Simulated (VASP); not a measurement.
# In8P7 (a cell with a defect) in VASP: single point with PBE

Aim: the single point of In8P7 (a cell with a defect) with PBE.

Everything below comes from runs of VASP 6.6.1. Logs are shortened: lines on timing, memory, paths and dates and some standing lists are left out, and cuts for length are marked.

**1. The cell of the first run**

The cell holds a defect, 15 atoms: a = 8.289 Å, b = 8.289 Å, c = 8.289 Å, α = 60.00°, β = 60.00°, γ = 60.00°.

**2. Single point, PBE**

Input file INCAR:

```
PREC = Accurate
ENCUT = 400
EDIFF = 1E-6
ISMEAR = -1
SIGMA = 0.02
LREAL = False
LASPH = True
NELM = 120
ALGO = Normal
ISIF = 2
LWAVE = False
LCHARG = False
GGA = PE
NELECT = 141.0
NBANDS = 82
GGA_COMPAT = False
```

Input file KPOINTS:

```
regular mesh
0
Gamma
  2 2 2
```

Input file POSCAR:

```
In8P7
1.0
    0.0000000000      5.8610000000      5.8610000000
    5.8610000000      0.0000000000      5.8610000000
    5.8610000000      5.8610000000      0.0000000000
In P
8 7
Direct
    0.0000000000      0.0000000000      0.0000000000
    0.0000000000      0.0000000000      0.5000000000
    0.0000000000      0.5000000000      0.0000000000
    0.0000000000      0.5000000000      0.5000000000
    0.5000000000      0.0000000000      0.0000000000
    0.5000000000      0.0000000000      0.5000000000
    0.5000000000      0.5000000000      0.0000000000
    0.5000000000      0.5000000000      0.5000000000
    0.1250000000      0.1250000000      0.6250000000
    0.1250000000      0.6250000000      0.1250000000
    0.1250000000      0.6250000000      0.6250000000
    0.6250000000      0.1250000000      0.1250000000
    0.6250000000      0.1250000000      0.6250000000
    0.6250000000      0.6250000000      0.1250000000
    0.6250000000      0.6250000000      0.6250000000
```

Potentials or basis: VASP PAW PBE potentials, release 64 (In_d, P).

The run is started by

```sh
$ cat potpaw_PBE.64/In_d/POTCAR potpaw_PBE.64/P/POTCAR > POTCAR
$ mpirun -np 1 vasp_std > vasp.out
```

OUTCAR:

```text
PREC = Accurate
   ENCUT = 400
   EDIFF = 1E-6
   ISMEAR = -1
   LREAL = False
   LASPH = True
   NELM = 120
   ISIF = 2
   GGA = PE
   NELECT = 141.0

 ion  position               nearest neighbor table
   1  0.000  0.000  0.000-   9 2.54  10 2.54  12 2.54
   2  0.000  0.000  0.500-  11 2.54  13 2.54   9 2.54
   3  0.000  0.500  0.000-  11 2.54  14 2.54  10 2.54
   4  0.000  0.500  0.500-   9 2.54  10 2.54  15 2.54  11 2.54
   5  0.500  0.000  0.000-  13 2.54  14 2.54  12 2.54
   6  0.500  0.000  0.500-   9 2.54  12 2.54  15 2.54  13 2.54
   7  0.500  0.500  0.000-  10 2.54  12 2.54  15 2.54  14 2.54
   8  0.500  0.500  0.500-  11 2.54  13 2.54  14 2.54  15 2.54
   9  0.125  0.125  0.625-   1 2.54   4 2.54   6 2.54   2 2.54
  10  0.125  0.625  0.125-   1 2.54   4 2.54   7 2.54   3 2.54
  11  0.125  0.625  0.625-   2 2.54   3 2.54   8 2.54   4 2.54
  12  0.625  0.125  0.125-   1 2.54   6 2.54   7 2.54   5 2.54
  13  0.625  0.125  0.625-   2 2.54   5 2.54   8 2.54   6 2.54
  14  0.625  0.625  0.125-   3 2.54   5 2.54   8 2.54   7 2.54
  15  0.625  0.625  0.625-   4 2.54   6 2.54   7 2.54   8 2.54

  LATTYP: Found a face centered cubic cell.
 ALAT       =    11.7220000000

  Lattice vectors:

 A1 = (   0.0000000000,   5.8610000000,   5.8610000000)
 A2 = (   5.8610000000,   0.0000000000,   5.8610000000)
 A3 = (   5.8610000000,   5.8610000000,   0.0000000000)

Analysis of symmetry for initial positions (statically):
=====================================================================
 Subroutine PRICEL returns:
 Original cell was already a primitive cell.

 Routine SETGRP: Setting up the symmetry group for a
 face centered cubic supercell.

 Subroutine GETGRP returns: Found 24 space group operations
 (whereof  6 operations were pure point group operations)
 out of a pool of 48 trial point group operations.

The static configuration has the point symmetry C_3v.
 The point group associated with its full space group is T_d .

Analysis of symmetry for dynamics (positions and initial velocities):
=====================================================================
 Subroutine PRICEL returns:
 Original cell was already a primitive cell.

 Routine SETGRP: Setting up the symmetry group for a
 face centered cubic supercell.

 Subroutine GETGRP returns: Found 24 space group operations
 (whereof  6 operations were pure point group operations)
 out of a pool of 48 trial point group operations.

[... 118 lines left out ...]
   EMIN   =  10.00;   EMAX   =-10.00  energy-range for DOS
   EFERMI =   0.00;   METHOD = LEGACY
   ISMEAR =    -1;   SIGMA  =   0.02  broadening in eV -4-tet -1-fermi 0-gaus
   EFERMI_NEDOS =   21; number of points for ismear=-14 and -15
   IALGO  =     38    algorithm
   IMIX   =      4    mixing-type and parameters
     AMIX     =   0.40;   BMIX     =  1.00
     AMIX_MAG =   1.60;   BMIX_MAG =  1.00
  volume/ion in A,a.u.               =      26.84       181.16
  Fermi-wavevector in a.u.,A,eV,Ry     =   1.153895  2.180545 18.115787  1.331473
  Thomas-Fermi vector in A             =   2.290535
   LORBIT       =      0    0 simple, 1 ext, 2 COOP (PROOUT), +10 PAW based schemes
   GGA     = PE    functional components
   LHFCALC =     F    Hartree Fock is set to
   AEXX    =    0.0000 exact exchange contribution
   IVDW    =     0    specifies the selected vdW correction
   LEPSILON=     F    determine dielectric tensor
   LRPA    =     F    only Hartree local field effects (RPA)
 non-spin polarized calculation
  energy-cutoff  :      400.00
  volume of cell :      402.67
 maximum number of plane-waves:      7391
   NGX = 27   NGY = 27   NGZ = 27

 number of electron     141.0000102 magnetization

 Free energy of the ion-electron system (eV)
  ---------------------------------------------------
  ext. energy  EPLUGINS =         0.00000000
  ---------------------------------------------------
  free energy    TOTEN  =       -47.49440805 eV

  energy without entropy =      -47.49405337  energy(sigma->0) =      -47.49423071

 E-fermi :   6.3302     XC(G=0):  -9.2134

 val. band max:        6.2175287801   @ k =   0.0000   0.0000   0.0000
 cond. band min:       6.4684131790   @ k =   0.5000   0.0000   0.0000
 fundamental gap:      0.2508843988
 Fermi energy:         6.3302459428

 k-point     1 :       0.0000    0.0000    0.0000
  band No.  band energies     occupation
      1      -9.7069      2.00000
      2      -9.6711      2.00000
      3      -9.6711      2.00000
      4      -9.6151      2.00000
      5      -9.6151      2.00000
      6      -9.6151      2.00000
[... 244 lines left out ...]
     81       9.2671      0.00000
     82       9.3125      0.00000

------------------------ aborting loop because EDIFF is reached ----------------------------------------

  FORCE on cell =-STRESS in cart. coord.  units (eV):
  Direction    XX          YY          ZZ          XY          YZ          ZX
  --------------------------------------------------------------------------------------
  -------------------------------------------------------------------------------------
  Total       29.5969652     29.5969652     29.5969652     -0.0000000      0.0000000     -0.0000000
  in kB      117.7640153    117.7640153    117.7640153     -0.0000000      0.0000000     -0.0000000
  external PRESSURE =     117.7640153 kB  Pullay stress =       0.0000000 kB

 VOLUME and BASIS-vectors are now :
 -----------------------------------------------------------------------------
  energy-cutoff  :      400.00
  volume of cell :      402.67
      direct lattice vectors                 reciprocal lattice vectors
     0.000000000  5.861000000  5.861000000    -0.085309674  0.085309674  0.085309674
     5.861000000  0.000000000  5.861000000     0.085309674 -0.085309674  0.085309674
     5.861000000  5.861000000  0.000000000     0.085309674  0.085309674 -0.085309674

 POSITION                                       TOTAL-FORCE (eV/Angst)
 -----------------------------------------------------------------------------------
      0.00000      0.00000      0.00000         0.629527      0.629527      0.629527
      2.93050      2.93050      0.00000        -0.629527     -0.629527      0.629527
      2.93050      0.00000      2.93050        -0.629527      0.629527     -0.629527
      5.86100      2.93050      2.93050        -0.099713      0.099713      0.099713
      0.00000      2.93050      2.93050         0.629527     -0.629527     -0.629527
      2.93050      5.86100      2.93050         0.099713     -0.099713      0.099713
      2.93050      2.93050      5.86100         0.099713      0.099713     -0.099713
      5.86100      5.86100      5.86100        -0.099713     -0.099713     -0.099713
      4.39575      4.39575      1.46525         0.000000      0.000000      0.007482
      4.39575      1.46525      4.39575         0.000000      0.007482     -0.000000
      7.32625      4.39575      4.39575        -0.007482      0.000000     -0.000000
      1.46525      4.39575      4.39575         0.007482      0.000000     -0.000000
      4.39575      7.32625      4.39575         0.000000     -0.007482     -0.000000
      4.39575      4.39575      7.32625         0.000000      0.000000     -0.007482
      7.32625      7.32625      7.32625         0.000000      0.000000     -0.000000
 -----------------------------------------------------------------------------------
    total drift:                               -0.000003     -0.000003     -0.000004

  FREE ENERGIE OF THE ION-ELECTRON SYSTEM (eV)
  ---------------------------------------------------
  free  energy   TOTEN  =       -47.4944080472 eV

  energy  without entropy=      -47.4940533716  energy(sigma->0) =      -47.49423071
```

stdout:

```text
POSCAR found type information on POSCAR InP
 POSCAR found :  2 types and      15 ions
 scaLAPACK will be used
 LDA part: xc-table for (Slater+PW92), standard interpolation
 POSCAR, INCAR and KPOINTS ok, starting setup
 FFT: planning ... GRIDC
 FFT: planning ... GRID_SOFT
 FFT: planning ... GRID
 WAVECAR not read
 entering main loop
 the old and the new charge density differ
 old charge density:   139.00000 new  141.00001
    0.170E+01
```

Run time: 1.8 min. Hardware: 1 thread of Intel Xeon Platinum 8259CL at 2.50GHz (Skylake/Cascade Lake), shared host; peak memory 0.38 GiB.

What came out:

| Quantity | Value |
| --- | --- |
| Free energy | -47.4944 eV |
| Largest force | 1.090 eV/Å |

Forces on the atoms (eV/Å):
```
In   0.630  0.630  0.630
In  -0.630 -0.630  0.630
In  -0.630  0.630 -0.630
In  -0.100  0.100  0.100
In   0.630 -0.630 -0.630
In   0.100 -0.100  0.100
In   0.100  0.100 -0.100
In  -0.100 -0.100 -0.100
P    0.000  0.000  0.007
P    0.000  0.007  0.000
P   -0.007  0.000  0.000
P    0.007  0.000  0.000
P    0.000 -0.007  0.000
P    0.000  0.000 -0.007
P    0.000  0.000  0.000
```

Caveat: the k points lie up to 0.46 Å⁻¹ apart, too coarse for converged energies and pressures of a metal; the cell carries a net charge on a neutralising background, which shifts energy and pressure; the cell is charged against a uniform background, so pressure and absolute levels hang on convention; spin-orbit coupling is left out, which moves the levels of the heavy elements; an odd number of electrons without spin polarisation forces a metal; a magnetic or distorted state may lie lower.
